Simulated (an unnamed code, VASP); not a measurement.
# One calculation of ZnF2, two programs

Contents of INCAR:

```
SYSTEM = ZnF2
PREC = Accurate
ENCUT = 520
EDIFF = 1E-6
ISMEAR = 0
SIGMA = 0.05
LREAL = .FALSE.
LASPH = .TRUE.
NELM = 100
ALGO = Normal
ISIF = 2
LWAVE = .FALSE.
LCHARG = .TRUE.
GGA = PS
LELF = .TRUE.
LVHAR = .TRUE.
NBANDS = 35
```

File KPOINTS:

```
Automatic mesh
0
G
  6 6 8
  0 0 0
```

File POSCAR:

```
ZnF2
1.0
    4.8507754322     -0.2925092305     -0.4674123107
   -0.2925092305      4.7758800600      0.4666207845
   -0.3100028101      0.3094778445      3.0010897172
Zn F
2 4
Direct
   -0.0010252303      0.0000396460     -0.0015579748
    0.4980443929      0.4999889748      0.4984702394
    0.3034595869      0.3003501488     -0.0051924265
    0.2000643550      0.8056827071      0.5033956988
    0.6962140516      0.6966012590      0.0027863976
    0.8032428438      0.1973372643      0.5020980655
```

Input for the unnamed code:

```yaml
crystal:
  lattice:
    - [4.8507754322, -0.2925092305, -0.4674123107]
    - [-0.2925092305, 4.77588006, 0.4666207845]
    - [-0.3100028101, 0.3094778445, 3.0010897172]
  atoms:
    - { symbol: Zn, position: [-0.0010252303, 3.9646e-05, -0.0015579748] }
    - { symbol: Zn, position: [0.4980443929, 0.4999889748, 0.4984702394] }
    - { symbol: F, position: [0.3034595869, 0.3003501488, -0.0051924265] }
    - { symbol: F, position: [0.200064355, 0.8056827071, 0.5033956988] }
    - { symbol: F, position: [0.6962140516, 0.696601259, 0.0027863976] }
    - { symbol: F, position: [0.8032428438, 0.1973372643, 0.5020980655] }
basis:
  ecutwfc: 420
kpoints:
  mp_grid: { grid: [6, 6, 8] }
hamiltonian:
  xc: pbesol
scf:
  occupations: { method: gaussian, width: 0.05 }
output:
  forces: true
  stress: true
  eigenvalues: true
```

Change from the starting cell: cell sheared at random, sigma 0.1, atoms nudged by 0.01 Å.

Alike in both runs: task single point; functional PBEsol; k mesh 6 × 6 × 8; occupations gaussian, width 0.05 eV; no spin polarisation.

|  | VASP | unnamed code |
| --- | --- | --- |
| version | VASP 6.6.1 | unnamed code |
| potentials or method | VASP PAW PBE potentials, release 64 (Zn, F), cutoff 520 eV | scalar-relativistic, plane waves, PAW |
| valence electrons in the cell | 52 | 52 |

The unnamed code gave:

```
gap on the k mesh at the Fermi level (eV)                     : 2.94
least direct gap on the mesh (eV)                             : 3.17
pressure (GPa)                                                : 10.9
traceless stress, the component that is largest in VASP (GPa) : -9.49
rms of the force components (eV/Å)                            : 0.647
```

**Question.** Estimate VASP's values.

**Answer.** gap on the k mesh at the Fermi level (eV): 2.87; least direct gap on the mesh (eV): 3.10; pressure (GPa): 11.9; traceless stress, the component that is largest in VASP (GPa): -9.94; rms of the force components (eV/Å): 0.703.

VASP's potentials were made for PBE, not for PBEsol. Atom by atom the forces differ by 0.061 eV/Å (rms over components).

Cost of the runs:

- unnamed code: 25 s of wall time on 1 thread of an Arm Neoverse V2, started by `dft run input.yaml --threads 1 --pin off --max-ram 2560MiB --backend cpu --events-out ev --progress --plain --runs-dir out`.

Each time is that of a single run on a host shared with other jobs, which can slow it. A time includes anything else that the run computed. The unnamed code was a development build.
